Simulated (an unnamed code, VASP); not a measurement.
HgTe in VASP and in the unnamed code

POSCAR

```
HgTe
1.0
    0.0000000000      3.2876126894      3.2876126894
    3.2876126894      0.0000000000      3.2876126894
    3.2876126894      3.2876126894      0.0000000000
Hg Te
1 1
Direct
    0.0000000000      0.0000000000      0.0000000000
    0.2500000000      0.2500000000      0.2500000000
```

INCAR.step1

```
PREC = Accurate
ENCUT = 550
ISMEAR = 0
SIGMA = 0.1
LREAL = F
LASPH = T
NELM = 120
GGA = PE
ALGO = Normal
EDIFF = 1E-5
LWAVE = T
LCHARG = F
GGA_COMPAT = F
IBRION = 2
ISIF = 3
EDIFFG = -0.005
NELMIN = 4
NSW = 100
```

Contents of INCAR.step2:

```
PREC = Accurate
ENCUT = 550
EDIFF = 1E-7
ISMEAR = 0
SIGMA = 0.1
LREAL = F
LASPH = T
NELM = 120
ALGO = Normal
ISIF = 3
LWAVE = F
LCHARG = F
METAGGA = R2SCAN
LMIXTAU = T
IBRION = 2
NSW = 100
EDIFFG = -0.005
ISTART = 1
GGA_COMPAT = F
NELMIN = 4
```

Contents of KPOINTS:

```
Automatic mesh
0
Gamma
  12 12 12
```

Input for the unnamed code:

```yaml
crystal:
  lattice:
    - [0.0, 3.2876126894, 3.2876126894]
    - [3.2876126894, 0.0, 3.2876126894]
    - [3.2876126894, 3.2876126894, 0.0]
  atoms:
    - { symbol: Hg, position: [0.0, 0.0, 0.0] }
    - { symbol: Te, position: [0.25, 0.25, 0.25] }
basis:
  ecutwfc: 500
kpoints:
  mp_grid: { grid: [12, 12, 12] }
hamiltonian:
  xc: r2scan
scf:
  occupations: { method: gaussian, width: 0.1 }
output:
  forces: true
  stress: true
  eigenvalues: true
  write_density: true
  write_potential: true
  elf: true
  volumetric_format: npy
relax:
  adjacent_minimum: "off"
  f_tol: 0.005
  max_steps: 80
  cell: { stress_tol: 0.05 }
```

Alike in both runs: task relaxation of cell and atoms; functional r2SCAN; k mesh 12 × 12 × 12; occupations gaussian, width 0.1 eV; no spin polarisation.

```csv
,VASP,unnamed code
version,VASP 6.6.1,unnamed code
potentials or method,"VASP PAW PBE potentials, release 64 (Hg, Te)","scalar-relativistic, plane waves, PAW"
plane-wave cutoff (eV),550,500
valence electrons in the cell,18,36
```

```tsv
	VASP	unnamed code	unnamed code less VASP
gap on the k mesh at the Fermi level, each at its own relaxed structure (eV)	none	none	-
relaxed volume (Å³/atom)	35.53	35.53	0.000
relaxed length of the cell vector where the two differ most in proportion (Å)	4.649	4.649	0.0000
```

VASP's potentials were made for PBE, not for r2SCAN. A gap of «none» marks a metal or a gap that the smearing closes. VASP's potentials hold 18 valence electrons a cell and the unnamed code's 36, so a difference there can come from the potentials and not from the codes.

Neither program's run includes spin-orbit coupling. Noted on VASP's run: the relaxation stopped at its first step, so nothing moved.

How long it took:

- unnamed code: 28 s of wall time on 2 threads of an Arm Neoverse V2, started by `dft run input.yaml --threads 2 --pin off --max-ram 5120MiB --backend cpu --events-out ev --progress --plain --runs-dir out`.

Each time is that of a single run on a host shared with other jobs, which can slow it. The unnamed code's time covers its whole relaxation, of 2 steps. The unnamed code was a development build.
